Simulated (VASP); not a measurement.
Crystal: NdBi2S3.

```xyz
6
Lattice="2.7352 1.5792 6.6883 -2.7352 1.5792 6.6883 0.0000 -3.1584 6.6883" Properties=species:S:1:pos:R:3 pbc="T T T"
Nd    0.0000    0.0000   10.0325
Bi    0.0000    0.0000    2.3981
Bi    0.0000    0.0000   17.6668
S     0.0000    0.0000   15.4875
S     0.0000    0.0000    4.5774
S     0.0000    0.0000    0.0000
```

The cell was generated, and may not be a known phase.

| Item | Value |
| --- | --- |
| Program | VASP 6.6.1 |
| Task | relaxation of cell and atoms |
| Functional | PBE |
| Potentials or basis | VASP PAW PBE potentials, release 64 (Nd_3, Bi_d, S), 4f in core |
| Cutoff | 500 eV |
| k mesh | 4 × 4 × 4 |
| Occupations | gaussian, width 0.2 eV |
| Spin | no spin polarisation |

At the start: pressure 15.6 GPa; volume 28.89 Å³/atom.

Problem. How do energy, volume and symmetry change on relaxing?

Solution. Over 27 steps the energy falls by 934.6 meV/atom and the volume is 33.07 Å³/atom (+14.5 %); space group R-3m (No. 166, to 0.1 Å) before and after.

The path:
```tsv
step	energy change (eV)	largest force (eV/Å)	pressure (GPa)	volume (Å³)
1	0.0000	6.4746	15.62	173.34
2	-1.4795	1.5109	-7.63	246.62
3	-3.8255	1.2795	-3.10	204.32
4	-3.8559	1.1622	-2.56	202.40
5	-3.8707	0.9808	-1.80	199.91
6	-4.1683	0.9784	-0.60	191.47
7	-4.3403	1.0459	1.57	181.26
8	-4.6022	0.9671	1.04	184.04
9	-4.9982	0.9347	0.42	190.31
10	-4.9385	2.7492	0.82	202.53
11	-5.1240	1.4325	0.57	196.08
12	-5.2550	1.0363	-0.24	199.02
13	-5.3885	0.4678	-1.72	205.30
14	-5.3917	0.4438	-1.89	206.06
15	-5.4530	0.3755	-1.17	202.04
16	-5.5016	0.2762	0.19	195.28
17	-5.5029	0.2596	0.49	193.92
18	-5.5137	0.2567	0.45	194.23
19	-5.5455	0.2443	0.33	195.15
20	-5.5932	0.0863	0.17	196.99
21	-5.5039	0.5520	0.36	200.68
22	-5.5987	0.0266	0.17	197.63
23	-5.5988	0.0259	0.17	197.73
24	-5.5976	0.1735	-0.43	199.83
25	-5.5998	0.0839	-0.07	198.57
26	-5.6015	0.0825	-0.10	198.53
27	-5.6078	0.0763	-0.15	198.42
```

Final structure:
```
CELL_PARAMETERS angstrom
2.42521 1.40020 9.73844
-2.42521 1.40020 9.73844
0.00000 -2.80039 9.73844
ATOMIC_POSITIONS crystal
Nd 0.50000 0.50000 0.50000
Bi 0.08542 0.08542 0.08542
Bi 0.91458 0.91458 0.91458
S 0.80192 0.80192 0.80192
S 0.19808 0.19808 0.19808
S 0.00000 0.00000 0.00000
```

Caveat: a cell axis changed by over 15 % at a fixed basis, so the end point is rough; an odd number of electrons without spin polarisation forces a metal; a magnetic or distorted state may lie lower; the run has no spin polarisation; the relaxation stopped at a loose force limit of 0.08 eV/Å, so its end isn't a converged minimum.

Cost: the PBE cell relaxation behind this (6 atoms in its input) took 60 min of wall time on one MPI rank of AMD EPYC 7R13 (Zen 3). Command: `mpirun -np 1 vasp_std > vasp.out`. The host was shared, so the time is rough.
